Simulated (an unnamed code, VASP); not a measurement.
**AlGa2As3 in VASP and in the unnamed code**

```xyz
6
Lattice="6.1771 0.0000 0.0000 -3.0886 5.3495 0.0000 0.0000 0.0000 3.4310" Properties=species:S:1:pos:R:3 pbc="T T T"
Al    0.0000    0.0000    0.0000
Ga    0.0000    3.5664    0.0000
Ga    3.0886    1.7832    0.0000
As    3.0886    0.0000    1.7155
As    1.5443    2.6748    1.7155
As   -1.5443    2.6748    1.7155
```

Change from the starting cell: species swapped into the CeB2Ir3 type (P6/mmm, No. 191).

Alike in both runs: task relaxation of cell and atoms; functional PBE; k mesh 3 × 3 × 6; occupations gaussian, width 0.1 eV; no spin polarisation.

|  | VASP | unnamed code |
| --- | --- | --- |
| version | VASP 6.6.1 | unnamed code |
| potentials or method | VASP PAW PBE potentials, release 64 (Al, Ga_d, As), cutoff 600 eV | scalar-relativistic, plane waves, PAW |
| valence electrons in the cell | 44 | 74 |

```tsv
	VASP	unnamed code	unnamed code less VASP
gap on the k mesh at the Fermi level, each at its own relaxed structure (eV)	none	none	-
relaxed volume (Å³/atom)	23.11	23.04	-0.073
relaxed cell length with the largest relative difference (Å)	3.672	3.601	-0.0709
```

A gap of «none» marks a metal or a gap that the smearing closes. VASP's potentials hold 44 valence electrons a cell and the unnamed code's 74, so a difference there can come from the potentials and not from the codes.

The k mesh is coarse, so the values compare programs but aren't converged. Noted on VASP's run: the volume moved by over 15 %.

Cost of the runs:

|  | VASP | unnamed code |
| --- | --- | --- |
| wall time | not given | 43 s |
| run on | 1 core | 1 thread |
| processor | Intel Xeon 6975P-C | AMD EPYC (Zen 3) |
| launch command | `mpirun -np 1 vasp_std > vasp.out` | `dft run input.yaml --threads 1 --pin off --max-ram 2560MiB --backend cpu --events-out ev --progress --plain --runs-dir out` |

Each time is that of a single run on a shared host, so it is rough. The unnamed code's time covers its whole relaxation, of 5 steps. The unnamed code was a development build.
